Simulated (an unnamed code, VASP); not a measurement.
**MgZnTe2: VASP beside the unnamed code**

The input POSCAR:

```
MgZnTe2
1.0
    2.2188780576      1.2810698439      7.3048485520
   -2.2188780576      1.2810698439      7.3048485520
    0.0000000000     -2.5621396877      7.3048485520
Mg Zn Te
1 1 2
Direct
    0.9995231910     -0.0004768090     -0.0004768090
    0.4999328939      0.4999328939      0.4999328939
    0.3789576326      0.3789576326      0.3789576326
    0.8715862825      0.8715862825      0.8715862825
```

Contents of INCAR.step1:

```
ALGO = Normal
EDIFF = 1E-5
ENCUT = 660
GGA = PE
GGA_COMPAT = F
ISMEAR = 0
LASPH = T
LCHARG = F
LREAL = F
LWAVE = T
NBANDS = 21
NELM = 120
PREC = Accurate
SIGMA = 0.01
```

The input INCAR.step2:

```
ALGO = Normal
EDIFF = 1E-6
ENCUT = 660
GGA_COMPAT = F
ISIF = 2
ISMEAR = 0
ISTART = 1
LASPH = T
LCHARG = F
LMIXTAU = T
LREAL = F
LWAVE = F
METAGGA = R2SCAN
NBANDS = 21
NELM = 120
PREC = Accurate
SIGMA = 0.01
```

Contents of KPOINTS:

```
k-points
0
Gamma
  4 4 4
```

Input for the unnamed code:

```yaml
crystal:
  lattice:
    - [2.2188780576, 1.2810698439, 7.304848552]
    - [-2.2188780576, 1.2810698439, 7.304848552]
    - [0.0, -2.5621396877, 7.304848552]
  atoms:
    - { symbol: Mg, position: [0.999523191, -0.000476809, -0.000476809] }
    - { symbol: Zn, position: [0.4999328939, 0.4999328939, 0.4999328939] }
    - { symbol: Te, position: [0.3789576326, 0.3789576326, 0.3789576326] }
    - { symbol: Te, position: [0.8715862825, 0.8715862825, 0.8715862825] }
kpoints:
  mp_grid: { grid: [4, 4, 4] }
hamiltonian:
  xc: r2scan
scf:
  occupations: { method: fixed }
  n_extra_bands: 5
output:
  forces: true
  stress: true
  eigenvalues: true
```

Alike in both runs: task single point; functional r2SCAN; k mesh 4 × 4 × 4; no spin polarisation.

```csv
,VASP,unnamed code
version,VASP 6.6.1,unnamed code
potentials or method,"VASP PAW PBE potentials, release 64 (Mg, Zn, Te)",plane waves
plane-wave cutoff (eV),660,500
occupations,"gaussian, width 0.01 eV",fixed
valence electrons in the cell,26,54
```

|  | VASP | unnamed code | unnamed code less VASP |
| --- | --- | --- | --- |
| gap on the k mesh at the Fermi level (eV) | 1.86 | 1.87 | +0.003 |
| pressure (GPa) | 0.1 | 0.1 | +0.04 |
| traceless stress, the component that is largest in VASP (GPa) | -0.20 | -0.19 | +0.005 |
| rms of the force components (eV/Å) | 0.011 | 0.005 | -0.0059 |

VASP's potentials were made for PBE, not for r2SCAN. Atom by atom the forces differ by 0.007 eV/Å (rms over components). VASP's potentials hold 26 valence electrons a cell and the unnamed code's 54, so a difference there can come from the potentials and not from the codes.

Neither program's run includes spin-orbit coupling.

Run times:

|  | VASP | unnamed code |
| --- | --- | --- |
| wall time | not given | 6.8 s |
| run on | 1 core | 4 threads |
| processor | Intel Xeon 8259CL | Arm Neoverse N1 |
| launch command | `mpirun -np 1 vasp_std > vasp.out` | `dft run input.yaml --threads 4 --pin off --max-ram 3686MiB --backend cpu --events-out ev --progress --plain --runs-dir out` |

Each run was timed once on a shared host, so it is rough. A run may also have computed things that aren't shown. The unnamed code was a development build.
